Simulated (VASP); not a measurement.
Be: electric field gradients with PBEsol

Be:

```
Be
1.0
     3.67188    0.00000    0.00000
     0.00000    3.67188    0.00000
     0.00000    0.00000    2.28128
Be
4
Cartesian
  1.0920 1.0920 0.0000
  2.5798 2.5798 0.0000
  0.7439 2.9280 1.1406
  2.9280 0.7439 1.1406
```

This cell differs from its parent crystal: equal xx and yy strain of -2 %.

- Program: VASP 6.6.1
- Task: electric field gradients
- Functional: PBEsol
- Potentials or basis: VASP PAW PBE potentials, release 64 (Be)
- Cutoff: 520 eV
- k mesh: 9 × 9 × 14
- Occupations: fermi-dirac, width 0.05 eV
- Spin: no spin polarisation
- Dipole correction: no
- Further INCAR settings: ALGO = Normal; EDIFF = 1e-08; NBANDS = 12

```json
{
 "Pressure": "4.2 GPa",
 "Largest force": "0.120 eV/Å",
 "Band gap on the k mesh": "zero (bands 4 and 5 overlap by 1.90 eV)",
 "Largest electric field gradient by atom": "Be +1.6 V/Å²"
}
```

Forces on the atoms (eV/Å):
```
Be  -0.085 -0.085  0.000
Be   0.085  0.085  0.000
Be   0.085 -0.085  0.000
Be  -0.085  0.085  0.000
```

Stress tensor (GPa, compression positive):
```
5.63 0.00 0.00
0.00 5.63 0.00
0.00 0.00 1.42
```

Levels at points of the mesh, in eV from the Fermi level:
| k point | band 1 | band 2 | band 3 | band 4 | band 5 | band 6 | band 7 | band 8 | band 9 |
| --- | --- | --- | --- | --- | --- | --- | --- | --- | --- |
| (0.00, 0.00, 0.00) | -11.34 | -5.01 | -4.45 | -0.78 | -0.78 | 5.29 | 5.29 | 7.76 | 8.86 |
| (0.00, 0.00, 0.50) | -6.05 | -6.05 | 1.11 | 1.11 | 1.78 | 1.78 | 2.56 | 2.56 | 7.80 |

Electric field gradients, principal values (V/Å²):
```tsv
atom	least	middle	greatest (by size)
1 Be	-0.285	-1.348	1.633
2 Be	-0.285	-1.348	1.633
3 Be	-0.285	-1.348	1.633
4 Be	-0.285	-1.348	1.633
```

Wall time 23 s on 1 thread of Intel Xeon 8481C, on a shared host, peak memory 0.15 GiB.

Caveat: the cell differs from its parent crystal (equal xx and yy strain of -2 %); the cell stands under pressure; without QUAD_EFG the Cq values of the log hold for a quadrupole moment of 1 mb, not for the nuclei; the PAW data sets were made with another functional, which shifts forces and pressure a little.
